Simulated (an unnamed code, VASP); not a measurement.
**Two plane-wave programs on ZnSiP2**

Contents of POSCAR:

```
ZnSiP2
1.0
   -2.7220586492      2.7220586492      5.2988547169
    2.7220586492     -2.7220586492      5.2988547169
    2.7220586492      2.7220586492     -5.2988547169
Zn P Si
2 4 2
Direct
    0.7500000000      0.2500000000      0.5000000000
    0.0000000000      0.0000000000      0.0000000000
    0.1423012000      0.6250000000      0.0173012000
    0.6076988000      0.1250000000      0.9826988000
    0.8750000000      0.8576988000      0.4826988000
    0.3750000000      0.3923012000      0.5173012000
    0.2500000000      0.7500000000      0.5000000000
    0.5000000000      0.5000000000      0.0000000000
```

INCAR.step1

```
SYSTEM = ZnSiP2
PREC = Accurate
ENCUT = 550
ISMEAR = -1
SIGMA = 0.05
LREAL = .False.
LASPH = .True.
NELM = 120
NBANDS = 36
GGA = PE
ALGO = Normal
EDIFF = 1E-5
LWAVE = .True.
LCHARG = .False.
GGA_COMPAT = .False.
```

File INCAR.step2:

```
SYSTEM = ZnSiP2
PREC = Accurate
ENCUT = 550
EDIFF = 1E-6
ISMEAR = -1
SIGMA = 0.05
LREAL = .False.
LASPH = .True.
NELM = 120
ALGO = Normal
ISIF = 2
LWAVE = .False.
LCHARG = .False.
METAGGA = R2SCAN
LMIXTAU = .True.
NBANDS = 36
ISTART = 1
GGA_COMPAT = .False.
```

Contents of KPOINTS:

```
regular mesh
0
Gamma
  7 7 7
  0 0 0
```

The input input.yaml:

```yaml
crystal:
  lattice:
    - [-2.7220586492, 2.7220586492, 5.2988547169]
    - [2.7220586492, -2.7220586492, 5.2988547169]
    - [2.7220586492, 2.7220586492, -5.2988547169]
  atoms:
    - { symbol: Zn, position: [0.75, 0.25, 0.5] }
    - { symbol: Zn, position: [0.0, 0.0, 0.0] }
    - { symbol: P, position: [0.1423012, 0.625, 0.0173012] }
    - { symbol: P, position: [0.6076988, 0.125, 0.9826988] }
    - { symbol: P, position: [0.875, 0.8576988, 0.4826988] }
    - { symbol: P, position: [0.375, 0.3923012, 0.5173012] }
    - { symbol: Si, position: [0.25, 0.75, 0.5] }
    - { symbol: Si, position: [0.5, 0.5, 0.0] }
hamiltonian:
  xc: r2scan
  pseudopotentials: { kind: paw }
kpoints:
  mp_grid: { grid: [7, 7, 7] }
scf:
  occupations: { method: fermi_dirac, width: 0.05 }
output:
  forces: true
  stress: true
  eigenvalues: true
```

Alike in both runs: task single point; functional r2SCAN; k mesh 7 × 7 × 7; occupations fermi-dirac, width 0.05 eV; no spin polarisation.

```csv
,VASP,unnamed code
version,VASP 6.6.1,unnamed code
potentials or method,"VASP PAW PBE potentials, release 64 (Zn, P, Si)",unnamed-code PAW
plane-wave cutoff (eV),550,500
valence electrons in the cell,52,52
```

```csv
,VASP,unnamed code,unnamed code less VASP
gap on the k mesh at the Fermi level (eV),1.64,1.63,-0.011
least direct gap on the mesh (eV),1.64,1.63,-0.011
pressure (GPa),-3.5,-3.2,+0.21
rms of the force components (eV/Å),0.036,0.021,-0.0149
```

VASP's potentials were made for PBE, not for r2SCAN. Atom by atom the forces differ by 0.015 eV/Å (rms over components).

Noted on the unnamed code's run: odd divisions of the mesh miss points on the zone boundary, where band edges often lie, so the gap on the mesh can be too wide.

Cost of the runs:

|  | VASP | unnamed code |
| --- | --- | --- |
| wall time | not given | 13 s |
| run on | 1 core | 4 threads |
| processor | virtual AMD Turin | AMD EPYC 7R43 (Zen 3) |
| launch command | `mpirun -np 1 vasp_std > vasp.out` | `dft run input.yaml --threads 4 --pin off --max-ram 11264MiB --backend cpu --events-out ev --progress --plain --runs-dir out` |

Each run was timed once on a host shared with other jobs, which can slow it. A run may also have computed things that aren't shown. The unnamed code was a development build. These times show the scale of the cost.
